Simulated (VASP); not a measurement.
# TeW2Se3 (an interface model) in VASP: single point with LDA

Aim: the single point of TeW2Se3 (an interface model) with LDA.

All numbers are computed with VASP 6.6.1; they aren't measurements. Logs are shortened: lines on timing, memory, paths and dates and some standing lists are left out, and cuts for length are marked.

## Step 1: The cell of the first run

The cell holds layers of an interface, 6 atoms: a = 3.303 Å, b = 3.303 Å, c = 24.840 Å, α = 90.00°, β = 90.00°, γ = 120.00°.

## Step 2: Single point, LDA

The input, INCAR:

```
ALGO = Normal ; DIPOL = 0.5 0.5 0.498
EDIFF = 1E-6 ; ENCUT = 400
GGA = CA ; GGA_COMPAT = False
IDIPOL = 3 ; ISIF = 2
ISMEAR = 0 ; LASPH = True
LCHARG = False ; LDIPOL = True
LREAL = False ; LWAVE = False
NBANDS = 35 ; NELM = 120
NELMDL = -8 ; PREC = Accurate
SIGMA = 0.04
```

The input, KPOINTS:

```
k-points
0
Gamma
  12 12 1
```

The input, POSCAR:

```
TeW2Se3
1.0
    3.3029713055      0.0000000000      0.0000000000
   -1.6514856528      2.8604570585      0.0000000000
    0.0000000000      0.0000000000     24.8400000000
Se W Te
3 2 1
Direct
    0.6666666667      0.3333333333      0.3030835453
    0.6666666667      0.3333333333      0.4355460730
    0.3333333333      0.6666666667      0.5582077705
    0.3333333333      0.6666666667      0.3692363365
    0.6666666667      0.3333333333      0.6240270765
    0.3333333333      0.6666666667      0.6998347859
```

Potentials or basis: VASP PAW LDA potentials, release 64 (Se, W_sv, Te).

The run is started by

```console
$ cat potpaw_LDA.64/Se/POTCAR potpaw_LDA.64/W_sv/POTCAR potpaw_LDA.64/Te/POTCAR > POTCAR
$ mpirun -np 1 vasp_std > vasp.out
```

OUTCAR:

```text
EDIFF = 1E-6
   ENCUT = 400
   GGA = CA
   ISIF = 2
   ISMEAR = 0
   LASPH = True
   LREAL = False
   NELM = 120
   NELMDL = -8
   PREC = Accurate

 ion  position               nearest neighbor table
   1  0.667  0.333  0.303-   4 2.52   4 2.52   4 2.52
   2  0.667  0.333  0.436-   4 2.52   4 2.52   4 2.52
   3  0.333  0.667  0.558-   5 2.51   5 2.51   5 2.51
   4  0.333  0.667  0.369-   1 2.52   1 2.52   1 2.52   2 2.52   2 2.52   2 2.52
   5  0.667  0.333  0.624-   3 2.51   3 2.51   3 2.51   6 2.68   6 2.68   6 2.68
   6  0.333  0.667  0.700-   5 2.68   5 2.68   5 2.68

  LATTYP: Found a hexagonal cell.
 ALAT       =     3.3029713055
 C/A-ratio  =     7.5205013009

  Lattice vectors:

 A1 = (   3.3029713055,   0.0000000000,   0.0000000000)
 A2 = (  -1.6514856528,   2.8604570585,   0.0000000000)
 A3 = (   0.0000000000,   0.0000000000,  24.8400000000)

Analysis of symmetry for initial positions (statically):
=====================================================================
 Subroutine PRICEL returns:
 Original cell was already a primitive cell.

 Routine SETGRP: Setting up the symmetry group for a
 hexagonal supercell.

 Subroutine GETGRP returns: Found  6 space group operations
 (whereof  6 operations were pure point group operations)
 out of a pool of 24 trial point group operations.

The static configuration has the point symmetry C_3v.

Analysis of symmetry for dynamics (positions and initial velocities):
=====================================================================
 Subroutine PRICEL returns:
 Original cell was already a primitive cell.

 Routine SETGRP: Setting up the symmetry group for a
 hexagonal supercell.

 Subroutine GETGRP returns: Found  6 space group operations
 (whereof  6 operations were pure point group operations)
 out of a pool of 24 trial point group operations.

The dynamic configuration has the point symmetry C_3v.

 Subroutine INISYM returns: Found  6 space group operations
 (whereof  6 operations are pure point group operations),
 and found     1 'primitive' translations

----------------------------------------------------------------------------------------

                                     Primitive cell

  volume of cell :     234.6885

  direct lattice vectors                    reciprocal lattice vectors
     3.302971305  0.000000000  0.000000000     0.302757701  0.174797240  0.000000000
    -1.651485653  2.860457059  0.000000000     0.000000000  0.349594481  0.000000000
[... 97 lines left out ...]
   PSTRESS=    0.0 pullay stress
   NELECT =      52.0000    total number of electrons
   NUPDOWN=      -1.0000    fix difference up-down
   EMIN   =  10.00;   EMAX   =-10.00  energy-range for DOS
   EFERMI =   0.00;   METHOD = LEGACY
   ISMEAR =     0;   SIGMA  =   0.04  broadening in eV -4-tet -1-fermi 0-gaus
   EFERMI_NEDOS =   21; number of points for ismear=-14 and -15
   IALGO  =     38    algorithm
   IMIX   =      4    mixing-type and parameters
     AMIX     =   0.40;   BMIX     =  1.00
     AMIX_MAG =   1.60;   BMIX_MAG =  1.00
  volume/ion in A,a.u.               =      39.11       263.96
  Fermi-wavevector in a.u.,A,eV,Ry     =   0.990631  1.872022 13.352080  0.981350
  Thomas-Fermi vector in A             =   2.122315
   LORBIT       =      0    0 simple, 1 ext, 2 COOP (PROOUT), +10 PAW based schemes
   GGA     = CA    functional components
   LHFCALC =     F    Hartree Fock is set to
   AEXX    =    0.0000 exact exchange contribution
   IVDW    =     0    specifies the selected vdW correction
   LEPSILON=     F    determine dielectric tensor
   LRPA    =     F    only Hartree local field effects (RPA)
 non-spin polarized calculation
 Gauss-broadening in eV      SIGMA  =   0.04
  energy-cutoff  :      400.00
  volume of cell :      234.69
 maximum number of plane-waves:      4341
 NGX is ok and might be reduce to    24
   NGX = 11   NGY = 11   NGZ = 81

 dipolmoment           0.000000      0.000000      0.000002 electrons x Angstroem

 number of electron      51.9999990 magnetization

 dipolmoment           0.000000      0.000000     -0.036304 electrons x Angstroem

 Free energy of the ion-electron system (eV)
  ---------------------------------------------------
  ext. energy  EPLUGINS =         0.00000000
  ---------------------------------------------------
  free energy    TOTEN  =       -47.11243171 eV

  energy without entropy =      -47.11243171  energy(sigma->0) =      -47.11243171

 E-fermi :   1.9849     XC(G=0):  -6.3107

 val. band max:        1.5780778509   @ k =   0.0000   0.0000   0.0000
 cond. band min:       2.5406112375   @ k =   0.1667   0.1667   0.0000
 fundamental gap:      0.9625333866
 Fermi energy:         1.9848578835

 k-point     1 :       0.0000    0.0000    0.0000
  band No.  band energies     occupation
      1     -72.3032      2.00000
      2     -72.1367      2.00000
      3     -36.8112      2.00000
      4     -36.7158      2.00000
      5     -36.6925      2.00000
      6     -36.6925      2.00000
[... 711 lines left out ...]
     34       6.2701      0.00000
     35       6.3808      0.00000

------------------------ aborting loop because EDIFF is reached ----------------------------------------

 vacuum level on the upper side and lower side of the slab       (xc-potential included)        -0.425         0.213

  FORCE on cell =-STRESS in cart. coord.  units (eV):
  Direction    XX          YY          ZZ          XY          YZ          ZX
  --------------------------------------------------------------------------------------
  -------------------------------------------------------------------------------------
  Total        0.4774697      0.4774697      0.6192106     -0.0000000      0.0000000      0.0000000
  in kB        3.2596021      3.2596021      4.2272421     -0.0000000      0.0000000      0.0000000
  external PRESSURE =       3.5821488 kB  Pullay stress =       0.0000000 kB

 VOLUME and BASIS-vectors are now :
 -----------------------------------------------------------------------------
  energy-cutoff  :      400.00
  volume of cell :      234.69
      direct lattice vectors                 reciprocal lattice vectors
     3.302971305  0.000000000  0.000000000     0.302757701  0.174797240  0.000000000
    -1.651485653  2.860457059  0.000000000     0.000000000  0.349594481  0.000000000
     0.000000000  0.000000000 24.840000000     0.000000000  0.000000000  0.040257649

 POSITION                                       TOTAL-FORCE (eV/Angst)
 -----------------------------------------------------------------------------------
      1.65149      0.95349      7.52860        -0.000000      0.000000     -0.101434
      1.65149      0.95349     10.81896         0.000000     -0.000000      0.098952
     -0.00000      1.90697     13.86588         0.000000      0.000000     -0.097022
     -0.00000      1.90697      9.17183        -0.000000     -0.000000     -0.000883
      1.65149      0.95349     15.50083        -0.000000      0.000000      0.018795
     -0.00000      1.90697     17.38390        -0.000000      0.000000      0.081593
 -----------------------------------------------------------------------------------
    total drift:                               -0.000000      0.000000      0.000373

  FREE ENERGIE OF THE ION-ELECTRON SYSTEM (eV)
  ---------------------------------------------------
  free  energy   TOTEN  =       -47.1124317101 eV

  energy  without entropy=      -47.1124317101  energy(sigma->0) =      -47.11243171

 vacuum level on the upper side and lower side of the slab         5.962         6.594
```

OSZICAR:

```text
N       E                     dE             d eps       ncg     rms          rms(c)
DAV:   1     0.391697307689E+03    0.39170E+03   -0.24400E+04  1618   0.106E+03
DAV:   2    -0.204433196747E+02   -0.41214E+03   -0.39981E+03  1631   0.295E+02
DAV:   3    -0.480883821675E+02   -0.27645E+02   -0.27301E+02  1673   0.735E+01
[... 20 lines left out ...]
DAV:  24    -0.471124178807E+02   -0.18785E-04   -0.51705E-07  1084   0.180E-03    0.137E-03
DAV:  25    -0.471124246092E+02   -0.67285E-05   -0.28791E-07  1084   0.131E-03    0.154E-03
DAV:  26    -0.471124290924E+02   -0.44831E-05   -0.17045E-07   968   0.950E-04    0.659E-04
DAV:  27    -0.471124314583E+02   -0.23660E-05   -0.13946E-07   965   0.785E-04    0.411E-04
DAV:  28    -0.471124317101E+02   -0.25177E-06   -0.17776E-08   801   0.419E-04
   1 F= -.47112432E+02 E0= -.47112432E+02  d E =-.190955E-48
```

It took 3.1 min on 1 thread of Intel Xeon (Emerald Rapids), shared host; peak memory 0.3 GiB.

Results:

```yaml
Free_energy: -47.1124 eV
Largest_force: 0.101 eV/Å
Band_gap_on_the_k_mesh: 0.96 eV (least direct gap 1.51 eV)
```

Forces on the atoms (eV/Å):
```
Se   0.000  0.000 -0.101
Se   0.000  0.000  0.099
Se   0.000  0.000 -0.097
W    0.000  0.000 -0.001
W    0.000  0.000  0.019
Te   0.000  0.000  0.082
```

Caveat: spin-orbit coupling is left out, which moves the levels of the heavy elements.
